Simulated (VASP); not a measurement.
# HfN in VASP: single point with PBE

Aim: the single point of HfN with PBE.

All numbers are computed with VASP 6.6.1; they aren't measurements. Logs are shortened: lines on timing, memory, paths and dates and some standing lists are left out, and cuts for length are marked.

### 1 The cell of the first run

The cell holds a slab with vacuum, 8 atoms: a = 3.216 Å, b = 3.216 Å, c = 22.822 Å, α = 90.00°, β = 90.00°, γ = 90.00°.

### 2 Single point, PBE

The input, INCAR:

```
PREC     = Accurate       # precision mode
ENCUT    = 520            # plane-wave cutoff, eV
EDIFF    = 1E-6           # SCF threshold, eV
ISMEAR   = -1             # smearing method
SIGMA    = 0.08           # smearing width, eV
LREAL    = False          # projectors in reciprocal space
LASPH    = True           # aspherical terms in the spheres
NELM     = 100            # most SCF steps
ALGO     = Normal         # electronic algorithm
ISIF     = 2              # what is computed and relaxed
LWAVE    = False          # write WAVECAR
LCHARG   = False          # write CHGCAR
GGA      = PE             # functional
NBANDS   = 40             # bands
```

The input, KPOINTS:

```
regular mesh
0
Gamma
  11 11 1
```

The input, POSCAR:

```
HfN
1.0
    3.2159806214      0.0000000000      0.0000000000
    0.0000000000      3.2159806214      0.0000000000
    0.0000000000      0.0000000000     22.8221000000
Hf N
4 4
Direct
    0.0000000000      0.0000000000      0.3553458591
    0.5000000000      0.5000000000      0.4520800044
    0.0000000000      0.0000000000      0.5479199948
    0.5000000000      0.5000000000      0.6446541400
    0.5000000000      0.5000000000      0.3486195317
    0.0000000000      0.0000000000      0.4482307234
    0.5000000000      0.5000000000      0.5517692755
    0.0000000000      0.0000000000      0.6513804699
```

Potentials or basis: VASP PAW PBE potentials, release 64 (Hf_pv, N).

The run is started by

```console
> cat potpaw_PBE.64/Hf_pv/POTCAR potpaw_PBE.64/N/POTCAR > POTCAR
> mpirun -np 1 vasp_std > vasp.out
```

OUTCAR:

```text
PREC = Accurate
   ENCUT = 520
   EDIFF = 1E-6
   ISMEAR = -1
   LREAL = False
   LASPH = True
   NELM = 100
   ISIF = 2
   GGA = PE

 ion  position               nearest neighbor table
   1  0.000  0.000  0.355-   6 2.12   5 2.28   5 2.28   5 2.28   5 2.28   2 3.17   2 3.17   2 3.17
                             2 3.17
   2  0.500  0.500  0.452-   7 2.28   6 2.28   6 2.28   6 2.28   6 2.28   5 2.36   3 3.16   3 3.16
                             3 3.16   3 3.16   1 3.17   1 3.17   1 3.17   1 3.17
   3  0.000  0.000  0.548-   6 2.28   7 2.28   7 2.28   7 2.28   7 2.28   8 2.36   2 3.16   2 3.16
                             2 3.16   2 3.16   4 3.17   4 3.17   4 3.17   4 3.17
   4  0.500  0.500  0.645-   7 2.12   8 2.28   8 2.28   8 2.28   8 2.28   3 3.17   3 3.17   3 3.17
                             3 3.17
   5  0.500  0.500  0.349-   1 2.28   1 2.28   1 2.28   1 2.28   2 2.36
   6  0.000  0.000  0.448-   1 2.12   3 2.28   2 2.28   2 2.28   2 2.28   2 2.28
   7  0.500  0.500  0.552-   4 2.12   2 2.28   3 2.28   3 2.28   3 2.28   3 2.28
   8  0.000  0.000  0.651-   4 2.28   4 2.28   4 2.28   4 2.28   3 2.36

  LATTYP: Found a simple tetragonal cell.
 ALAT       =     3.2159806214
 C/A-ratio  =     7.0964668904

  Lattice vectors:

 A1 = (   3.2159806214,   0.0000000000,   0.0000000000)
 A2 = (   0.0000000000,   3.2159806214,   0.0000000000)
 A3 = (   0.0000000000,   0.0000000000,  22.8221000000)

Analysis of symmetry for initial positions (statically):
=====================================================================
 Subroutine PRICEL returns:
 Original cell was already a primitive cell.

 Routine SETGRP: Setting up the symmetry group for a
 simple tetragonal supercell.

 Subroutine GETGRP returns: Found 16 space group operations
 (whereof  8 operations were pure point group operations)
 out of a pool of 16 trial point group operations.

The static configuration has the point symmetry C_4v.
 The point group associated with its full space group is D_4h.

Analysis of symmetry for dynamics (positions and initial velocities):
=====================================================================
 Subroutine PRICEL returns:
 Original cell was already a primitive cell.

 Routine SETGRP: Setting up the symmetry group for a
 simple tetragonal supercell.

 Subroutine GETGRP returns: Found 16 space group operations
 (whereof  8 operations were pure point group operations)
 out of a pool of 16 trial point group operations.

The dynamic configuration has the point symmetry C_4v.
 The point group associated with its full space group is D_4h.

 Subroutine INISYM returns: Found 16 space group operations
 (whereof  8 operations are pure point group operations),
 and found     1 'primitive' translations

----------------------------------------------------------------------------------------

                                     Primitive cell

  volume of cell :     236.0383

  direct lattice vectors                    reciprocal lattice vectors
     3.215980621  0.000000000  0.000000000     0.310947147  0.000000000  0.000000000
     0.000000000  3.215980621  0.000000000     0.000000000  0.310947147  0.000000000
     0.000000000  0.000000000 22.822100000     0.000000000  0.000000000  0.043817177

  length of vectors
     3.215980621  3.215980621 22.822100000     0.310947147  0.310947147  0.043817177

  position of ions in fractional coordinates (direct lattice)
     0.000000000  0.000000000  0.355345859
     0.500000000  0.500000000  0.452080004
     0.000000000  0.000000000  0.547919995
     0.500000000  0.500000000  0.644654140
     0.500000000  0.500000000  0.348619532
     0.000000000  0.000000000  0.448230723
     0.500000000  0.500000000  0.551769275
     0.000000000  0.000000000  0.651380470

  ion indices of the primitive-cell ions
   primitive index   ion index
                 1           1
                 2           2
                 3           3
                 4           4
                 5           5
                 6           6
                 7           7
                 8           8

----------------------------------------------------------------------------------------

 KPOINTS: regular mesh

Automatic generation of k-mesh.
 Grid dimensions read from file:
 generate k-points for:   11   11    1

 Generating k-lattice:

  Cartesian coordinates                     Fractional coordinates (reciprocal lattice)
     0.028267922  0.000000000  0.000000000     0.090909091  0.000000000  0.000000000
     0.000000000  0.028267922  0.000000000     0.000000000  0.090909091  0.000000000
     0.000000000  0.000000000  0.043817177     0.000000000  0.000000000  1.000000000

  Length of vectors
     0.028267922  0.028267922  0.043817177

  Shift w.r.t. Gamma in fractional coordinates (k-lattice)
     0.000000000  0.000000000  0.000000000

 Subroutine IBZKPT returns following result:
 ===========================================

 Found     21 irreducible k-points:

 Following reciprocal coordinates:
            Coordinates               Weight
  0.000000  0.000000  0.000000      1.000000
  0.090909  0.000000  0.000000      4.000000
  0.181818  0.000000  0.000000      4.000000
  0.272727  0.000000  0.000000      4.000000
  0.363636  0.000000  0.000000      4.000000
  0.454545  0.000000  0.000000      4.000000
[... 13 lines left out ...]
  0.454545  0.363636  0.000000      8.000000
  0.454545  0.454545  0.000000      4.000000
   k-points           NKPTS =     21   k-points in BZ     NKDIM =     21   number of bands    NBANDS=     40
   number of dos      NEDOS =    301   number of ions     NIONS =      8
   total plane-waves  NPLWV = 103680
   dimension x,y,z NGX =    24 NGY =   24 NGZ =  180
   dimension x,y,z NGXF=    48 NGYF=   48 NGZF=  360
   ions per type =               4   4
   NGX,Y,Z   is equivalent  to a cutoff of  12.41, 12.41, 13.11 a.u.
   NGXF,Y,Z  is equivalent  to a cutoff of  24.81, 24.81, 26.22 a.u.
 SYSTEM =  unknown system
   PREC   = accura    normal or accurate (medium, high low for compatibility)
   ISTART =      0    job   : 0-new  1-cont  2-samecut
   ICHARG =      2    charge: 1-file 2-atom 10-const
   ISPIN  =      1    spin polarized calculation?
   LNONCOLLINEAR =      F non collinear calculations
   LSORBIT =      F    spin-orbit coupling
   LASPH  =      T    aspherical Exc in radial PAW
   ENCUT  =  520.0 eV  38.22 Ry    6.18 a.u.   5.98  5.98 42.43*2*pi/ulx,y,z
   NELM   =    100;   NELMIN=  2; NELMDL= -5     # of ELM steps
   EDIFF  = 0.1E-05   stopping-criterion for ELM
   LREAL  =      F    real-space projection
   EDIFFG = 0.1E-04   stopping-criterion for IOM
   NSW    =      0    number of steps for IOM
   IBRION =     -1    ionic relax: 0-MD 1-quasi-New 2-CG
   NFREE  =      0    steps in history (QN), initial steepest desc. (CG)
   ISIF   =      2    stress and relaxation
   ISYM   =      2    0-nonsym 1-usesym 2-fastsym
   POTIM  = 0.5000    time-step for ionic-motion
   TEBEG  =    0.0;   TEEND  =   0.0 temperature during run
   PSTRESS=    0.0 pullay stress
   NELECT =      60.0000    total number of electrons
   NUPDOWN=      -1.0000    fix difference up-down
   EMIN   =  10.00;   EMAX   =-10.00  energy-range for DOS
   EFERMI =   0.00;   METHOD = LEGACY
   ISMEAR =    -1;   SIGMA  =   0.08  broadening in eV -4-tet -1-fermi 0-gaus
   EFERMI_NEDOS =   21; number of points for ismear=-14 and -15
   IALGO  =     38    algorithm
   IMIX   =      4    mixing-type and parameters
     AMIX     =   0.40;   BMIX     =  1.00
     AMIX_MAG =   1.60;   BMIX_MAG =  1.00
  volume/ion in A,a.u.               =      29.50       199.11
  Fermi-wavevector in a.u.,A,eV,Ry     =   1.037045  1.959732 14.632564  1.075463
  Thomas-Fermi vector in A             =   2.171465
   LORBIT       =      0    0 simple, 1 ext, 2 COOP (PROOUT), +10 PAW based schemes
   GGA     = PE    functional components
   LHFCALC =     F    Hartree Fock is set to
   AEXX    =    0.0000 exact exchange contribution
   IVDW    =     0    specifies the selected vdW correction
   LEPSILON=     F    determine dielectric tensor
   LRPA    =     F    only Hartree local field effects (RPA)
 non-spin polarized calculation
  energy-cutoff  :      520.00
  volume of cell :      236.04
 maximum number of plane-waves:      6409
 NGX is ok and might be reduce to    24
   NGX = 11   NGY = 11   NGZ = 85

 number of electron      59.9999993 magnetization

 Free energy of the ion-electron system (eV)
  ---------------------------------------------------
  ext. energy  EPLUGINS =         0.00000000
  ---------------------------------------------------
  free energy    TOTEN  =       -85.05081806 eV

  energy without entropy =      -84.98158452  energy(sigma->0) =      -85.01620129

 E-fermi :   1.9146     XC(G=0):  -5.9039

 val. band max:        1.8929403008   @ k =   0.0909   0.0000   0.0000
 cond. band min:       1.9641461167   @ k =   0.0909   0.0000   0.0000
 fundamental gap:      0.0712058159
 Fermi energy:         1.9146337231

 k-point     1 :       0.0000    0.0000    0.0000
  band No.  band energies     occupation
      1     -30.1746      2.00000
      2     -30.1465      2.00000
      3     -29.6994      2.00000
      4     -29.6400      2.00000
      5     -29.6400      2.00000
      6     -29.6159      2.00000
[... 32 lines left out ...]
     39       3.9252      0.00000
     40       3.9963      0.00000

 k-point     2 :       0.0909    0.0000    0.0000
  band No.  band energies     occupation
      1     -30.1661      2.00000
      2     -30.1498      2.00000
      3     -29.7575      2.00000
      4     -29.6760      2.00000
      5     -29.6318      2.00000
      6     -29.6099      2.00000
[... 806 lines left out ...]
     39       6.4747      0.00000
     40       6.5571      0.00000

 k-point    21 :       0.4545    0.4545    0.0000
  band No.  band energies     occupation
      1     -30.0677      2.00000
      2     -30.0538      2.00000
      3     -30.0222      2.00000
      4     -29.9951      2.00000
      5     -29.9880      2.00000
      6     -29.9821      2.00000
[... 32 lines left out ...]
     39       6.5276      0.00000
     40       6.9068      0.00000

------------------------ aborting loop because EDIFF is reached ----------------------------------------

  FORCE on cell =-STRESS in cart. coord.  units (eV):
  Direction    XX          YY          ZZ          XY          YZ          ZX
  --------------------------------------------------------------------------------------
  -------------------------------------------------------------------------------------
  Total       -6.1009052     -6.1009052     -1.0183547      0.0000000      0.0000000      0.0000000
  in kB      -41.4116381    -41.4116381     -6.9123737      0.0000000      0.0000000      0.0000000
  external PRESSURE =     -29.9118833 kB  Pullay stress =       0.0000000 kB

 VOLUME and BASIS-vectors are now :
 -----------------------------------------------------------------------------
  energy-cutoff  :      520.00
  volume of cell :      236.04
      direct lattice vectors                 reciprocal lattice vectors
     3.215980621  0.000000000  0.000000000     0.310947147  0.000000000  0.000000000
     0.000000000  3.215980621  0.000000000     0.000000000  0.310947147  0.000000000
     0.000000000  0.000000000 22.822100000     0.000000000  0.000000000  0.043817177

 POSITION                                       TOTAL-FORCE (eV/Angst)
 -----------------------------------------------------------------------------------
      0.00000      0.00000      8.10974        -0.000000     -0.000000      0.077816
      1.60799      1.60799     10.31742        -0.000000     -0.000000     -0.018673
      0.00000      0.00000     12.50468        -0.000000      0.000000      0.018673
      1.60799      1.60799     14.71236        -0.000000      0.000000     -0.077816
      1.60799      1.60799      7.95623         0.000000      0.000000      0.068198
      0.00000      0.00000     10.22957        -0.000000      0.000000      0.003953
      1.60799      1.60799     12.59253        -0.000000      0.000000     -0.003953
      0.00000      0.00000     14.86587        -0.000000     -0.000000     -0.068198
 -----------------------------------------------------------------------------------
    total drift:                                0.000000     -0.000000      0.000015

  FREE ENERGIE OF THE ION-ELECTRON SYSTEM (eV)
  ---------------------------------------------------
  free  energy   TOTEN  =       -85.0508180646 eV

  energy  without entropy=      -84.9815845208  energy(sigma->0) =      -85.01620129
```

Run time: 5.6 min. Hardware: 1 thread of Intel Xeon 8259CL, shared host; peak memory 0.4 GiB.

Results:

| Quantity | Value |
| --- | --- |
| Free energy | -85.0508 eV |
| Largest force | 0.078 eV/Å |
| Band gap on the k mesh | zero (bands 30 and 31 overlap by 2.55 eV) |

Forces on the atoms (eV/Å):
```
Hf   0.000  0.000  0.078
Hf   0.000  0.000 -0.019
Hf   0.000  0.000  0.019
Hf   0.000  0.000 -0.078
N    0.000  0.000  0.068
N    0.000  0.000  0.004
N    0.000  0.000 -0.004
N    0.000  0.000 -0.068
```

Caveat: there is no dipole correction, which matters where the two faces differ; spin-orbit coupling is left out, which moves the levels of the heavy elements.

The gap in the log of VASP goes by the Fermi energy; the results here count the filled bands.